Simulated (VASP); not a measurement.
# Ba5Si9O7 (an interface model) in VASP: further runs, part 2 of 2

VASP 6.6.1. The steps go on from the part before.

## (3) Single point, LDA

This run uses another cell than the first one, of 18.55 Å³/atom.

INCAR

```
SYSTEM = Ba5Si9O7
PREC = Accurate ; ENCUT = 520
EDIFF = 1E-6 ; ISMEAR = 0
SIGMA = 0.05 ; LREAL = .FALSE.
LASPH = .TRUE. ; NELM = 120
ALGO = Normal ; ISIF = 2
LWAVE = .FALSE. ; LCHARG = .FALSE.
NBANDS = 80 ; GGA_COMPAT = .FALSE.
```

KPOINTS

```
regular mesh
0
G
  5 5 1
  0 0 0
```

POSCAR

```
Ba5Si9O7
1.0
    3.8194131416      0.0000000000      0.0000000000
    0.0000000000      3.8194131416      0.0000000000
    0.0000000000      0.0000000000     26.7068124398
O Si Ba
7 9 5
Direct
    0.5000000000      0.0000000000      0.0000000000
    0.0000000000      0.5000000000      0.4602685739
    0.0000000000      0.0000000000      0.5257949262
    0.5000000000      0.5000000000      0.6279646066
    0.0000000000      0.0000000000      0.7301342870
    0.5000000000      0.5000000000      0.8323039673
    0.0000000000      0.0000000000      0.9344736477
    0.0000000000      0.0000000000      0.0278837989
    0.0000000000      0.5000000000      0.0784464209
    0.5000000000      0.5000000000      0.1290090429
    0.5000000000      1.0000000000      0.1795716650
    0.0000000000      0.0000000000      0.2301342870
    0.0000000000      0.5000000000      0.2806969090
    0.5000000000      0.5000000000      0.3312595310
    0.5000000000      0.0000000000      0.3818221530
    0.0000000000      0.0000000000      0.4323847750
    0.5000000000      0.5000000000      0.5257949262
    0.0000000000      0.0000000000      0.6279646066
    0.5000000000      0.5000000000      0.7301342870
    0.0000000000      0.0000000000      0.8323039673
    0.5000000000      0.5000000000      0.9344736477
```

Potentials or basis: VASP PAW LDA potentials, release 64 (O, Si, Ba_sv).

The run is started by

```
$ cat potpaw_LDA.64/O/POTCAR potpaw_LDA.64/Si/POTCAR potpaw_LDA.64/Ba_sv/POTCAR > POTCAR
$ mpirun -np 1 vasp_std > vasp.out
```

OUTCAR:

```text
SYSTEM = Ba5Si9O7
   PREC = Accurate
   ENCUT = 520
   EDIFF = 1E-6
   ISMEAR = 0
   LREAL = .FALSE.
   LASPH = .TRUE.
   NELM = 120
   ISIF = 2

 ion  position               nearest neighbor table
   1  0.500  0.000  0.000-   8 2.05   8 2.05  21 2.59  21 2.59
   2  0.000  0.500  0.460-  16 2.05  16 2.05  17 2.59  17 2.59
   3  0.000  0.000  0.526-  16 2.49  17 2.70  17 2.70  17 2.70  17 2.70  18 2.73
   4  0.500  0.500  0.628-  18 2.70  18 2.70  18 2.70  18 2.70  19 2.73  17 2.73
   5  0.000  0.000  0.730-  19 2.70  19 2.70  19 2.70  19 2.70  20 2.73  18 2.73
   6  0.500  0.500  0.832-  20 2.70  20 2.70  20 2.70  20 2.70  19 2.73  21 2.73
   7  0.000  0.000  0.934-   8 2.49  21 2.70  21 2.70  21 2.70  21 2.70  20 2.73
   8  0.000  0.000  0.028-   1 2.05   1 2.05   9 2.34   9 2.34   7 2.49  21 3.68  21 3.68  21 3.68
                            21 3.68
   9  0.000  0.500  0.078-   8 2.34  10 2.34   8 2.34  10 2.34
  10  0.500  0.500  0.129-   9 2.34   9 2.34  11 2.34  11 2.34
  11  0.500  0.000  0.180-  12 2.34  12 2.34  10 2.34  10 2.34
  12  0.000  0.000  0.230-  11 2.34  13 2.34  13 2.34  11 2.34
  13  0.000  0.500  0.281-  12 2.34  14 2.34  12 2.34  14 2.34
  14  0.500  0.500  0.331-  13 2.34  15 2.34  15 2.34  13 2.34
  15  0.500  0.000  0.382-  14 2.34  16 2.34  14 2.34  16 2.34
  16  0.000  0.000  0.432-   2 2.05   2 2.05  15 2.34  15 2.34   3 2.49  17 3.68  17 3.68  17 3.68
                            17 3.68
  17  0.500  0.500  0.526-   2 2.59   2 2.59   3 2.70   3 2.70   3 2.70   3 2.70   4 2.73  16 3.68
                            16 3.68  16 3.68  16 3.68  18 3.84  18 3.84  18 3.84  18 3.84
  18  0.000  0.000  0.628-   4 2.70   4 2.70   4 2.70   4 2.70   5 2.73   3 2.73  19 3.84  19 3.84
                            19 3.84  19 3.84  17 3.84  17 3.84  17 3.84  17 3.84
  19  0.500  0.500  0.730-   5 2.70   5 2.70   5 2.70   5 2.70   6 2.73   4 2.73  20 3.84  20 3.84
                            20 3.84  20 3.84  18 3.84  18 3.84  18 3.84  18 3.84
  20  0.000  0.000  0.832-   6 2.70   6 2.70   6 2.70   6 2.70   5 2.73   7 2.73  19 3.84  19 3.84
                            19 3.84  19 3.84  21 3.84  21 3.84  21 3.84  21 3.84
  21  0.500  0.500  0.934-   1 2.59   1 2.59   7 2.70   7 2.70   7 2.70   7 2.70   6 2.73   8 3.68
                             8 3.68   8 3.68   8 3.68  20 3.84  20 3.84  20 3.84  20 3.84

  LATTYP: Found a simple tetragonal cell.
 ALAT       =     3.8194131416
 C/A-ratio  =     6.9923863823

  Lattice vectors:

 A1 = (   3.8194131416,   0.0000000000,   0.0000000000)
 A2 = (   0.0000000000,   3.8194131416,   0.0000000000)
 A3 = (   0.0000000000,   0.0000000000,  26.7068124398)

Analysis of symmetry for initial positions (statically):
[... 182 lines left out ...]
   NGX = 15   NGY = 15   NGZ = 99

 number of electron     127.9999968 magnetization

 Free energy of the ion-electron system (eV)
  ---------------------------------------------------
  ext. energy  EPLUGINS =         0.00000000
  ---------------------------------------------------
  free energy    TOTEN  =      -134.06086422 eV

  energy without entropy =     -134.06086422  energy(sigma->0) =     -134.06086422

 E-fermi :   4.0645     XC(G=0): -10.1506

 val. band max:        3.8346399598   @ k =   0.0000   0.0000   0.0000
 cond. band min:       4.4185027240   @ k =   0.0000   0.0000   0.0000
 fundamental gap:      0.5838627642
 Fermi energy:         4.0645432865

 k-point     1 :       0.0000    0.0000    0.0000
  band No.  band energies     occupation
      1     -22.1304      2.00000
      2     -21.9966      2.00000
      3     -21.8283      2.00000
      4     -21.3884      2.00000
      5     -21.3869      2.00000
      6     -13.6425      2.00000
[... 463 lines left out ...]
     75       7.2415      0.00000
     76       7.6358      0.00000
 [bands above 76 left out]

------------------------ aborting loop because EDIFF is reached ----------------------------------------

  FORCE on cell =-STRESS in cart. coord.  units (eV):
  Direction    XX          YY          ZZ          XY          YZ          ZX
  --------------------------------------------------------------------------------------
  -------------------------------------------------------------------------------------
  Total       -1.7739478     -1.7739478     -9.4841377      0.0000000      0.0000000      0.0000000
  in kB       -7.2951812     -7.2951812    -39.0025589      0.0000000      0.0000000      0.0000000
  external PRESSURE =     -17.8643071 kB  Pullay stress =       0.0000000 kB

 VOLUME and BASIS-vectors are now :
 -----------------------------------------------------------------------------
  energy-cutoff  :      520.00
  volume of cell :      389.60
      direct lattice vectors                 reciprocal lattice vectors
     3.819413142  0.000000000  0.000000000     0.261820328  0.000000000  0.000000000
     0.000000000  3.819413142  0.000000000     0.000000000  0.261820328  0.000000000
     0.000000000  0.000000000 26.706812440     0.000000000  0.000000000  0.037443630

 POSITION                                       TOTAL-FORCE (eV/Angst)
 -----------------------------------------------------------------------------------
      1.90971      0.00000      0.00000         0.000000      0.000000      2.899739
      0.00000      1.90971     12.29231         0.000000      0.000000     -2.899739
      0.00000      0.00000     14.04231         0.000000      0.000000     -0.526162
      1.90971      1.90971     16.77093         0.000000      0.000000      0.165011
      0.00000      0.00000     19.49956         0.000000      0.000000     -0.000000
      1.90971      1.90971     22.22819         0.000000      0.000000     -0.165011
[... 13 lines left out ...]
      0.00000      0.00000     22.22819         0.000000      0.000000      0.259325
      1.90971      1.90971     24.95681         0.000000      0.000000      0.234428
 -----------------------------------------------------------------------------------
    total drift:                                0.000000      0.000000      0.000010

  FREE ENERGIE OF THE ION-ELECTRON SYSTEM (eV)
  ---------------------------------------------------
  free  energy   TOTEN  =      -134.0608642224 eV

  energy  without entropy=     -134.0608642224  energy(sigma->0) =     -134.06086422
```

OSZICAR:

```text
N       E                     dE             d eps       ncg     rms          rms(c)
DAV:   1     0.789327740041E+03    0.78933E+03   -0.59413E+04   960   0.144E+03
[... 14 lines left out ...]
DAV:  16    -0.134061070611E+03    0.26224E-03   -0.15448E-03  1144   0.149E-01    0.432E-02
DAV:  17    -0.134060968558E+03    0.10205E-03   -0.28113E-04  1328   0.823E-02    0.273E-02
DAV:  18    -0.134060894364E+03    0.74194E-04   -0.12538E-04  1264   0.752E-02    0.215E-02
DAV:  19    -0.134060866264E+03    0.28100E-04   -0.96925E-05  1280   0.541E-02    0.136E-02
DAV:  20    -0.134060867414E+03   -0.11507E-05   -0.49387E-05  1168   0.223E-02    0.840E-03
DAV:  21    -0.134060865148E+03    0.22663E-05   -0.55088E-06  1064   0.122E-02    0.453E-03
DAV:  22    -0.134060864222E+03    0.92578E-06   -0.44052E-06  1112   0.120E-02
   1 F= -.13406086E+03 E0= -.13406086E+03  d E =-.148405E-11
```

stdout:

```text
POSCAR found type information on POSCAR O SiBa
 POSCAR found :  3 types and      21 ions
 scaLAPACK will be used
 -----------------------------------------------------------------------------
|                                                                             |
|                                                                             |
|     You have a (more or less) 'large supercell' and for larger cells it     |
|     might be more efficient to use real-space projection operators.         |
|     Therefore, try LREAL= Auto in the INCAR file.                           |
|     Mind: For very accurate calculation, you might also keep the            |
|     reciprocal projection scheme (i.e. LREAL=.FALSE.).                      |
|                                                                             |
 -----------------------------------------------------------------------------

 LDA part: xc-table for (Slater(with rela. corr.)+CA(PZ))
 , standard interpolation
 POSCAR, INCAR and KPOINTS ok, starting setup
 FFT: planning ... GRIDC
 FFT: planning ... GRID_SOFT
 FFT: planning ... GRID
 WAVECAR not read
 entering main loop
```

Run time: 8.5 min. Hardware: 1 thread of Intel Xeon 6975P-C (Granite Rapids), shared host; peak memory 0.4 GiB.

Results:

- Free energy: -134.0609 eV
- Pressure: -1.8 GPa
- Largest force: 3.068 eV/Å
- Band gap on the k mesh: 0.58 eV

Forces in eV/Å, atoms in the order of the input:
```
O    0.000  0.000  2.900
O    0.000  0.000 -2.900
O    0.000  0.000 -0.526
O    0.000  0.000  0.165
O    0.000  0.000  0.000
O    0.000  0.000 -0.165
O    0.000  0.000  0.526
Si   0.000  0.000 -3.068
Si   0.000  0.000 -0.361
Si   0.000  0.000 -0.150
Si   0.000  0.000 -0.003
Si   0.000  0.000  0.000
Si   0.000  0.000  0.003
Si   0.000  0.000  0.150
Si   0.000  0.000  0.361
Si   0.000  0.000  3.068
Ba   0.000  0.000 -0.234
Ba   0.000  0.000 -0.259
Ba   0.000  0.000  0.000
Ba   0.000  0.000  0.259
Ba   0.000  0.000  0.234
```

Stress tensor (GPa, compression positive):
```
-0.73  0.00  0.00
 0.00 -0.73  0.00
 0.00  0.00 -3.90
```

Levels at points of the mesh, in eV from the valence-band top:
| k point | band 61 | band 62 | band 63 | band 64 | band 65 | band 66 | band 67 | band 68 |
| --- | --- | --- | --- | --- | --- | --- | --- | --- |
| (0.00, 0.00, 0.00) | -0.32 | -0.32 | 0.00 | 0.00 | 0.58 | 0.74 | 1.01 | 1.31 |

Caveat: semilocal functionals underestimate gaps, and a narrow one can read as zero; spin-orbit coupling is left out, which moves the levels of the heavy elements.

The gap in the log of VASP goes by the Fermi energy; the results here count the filled bands.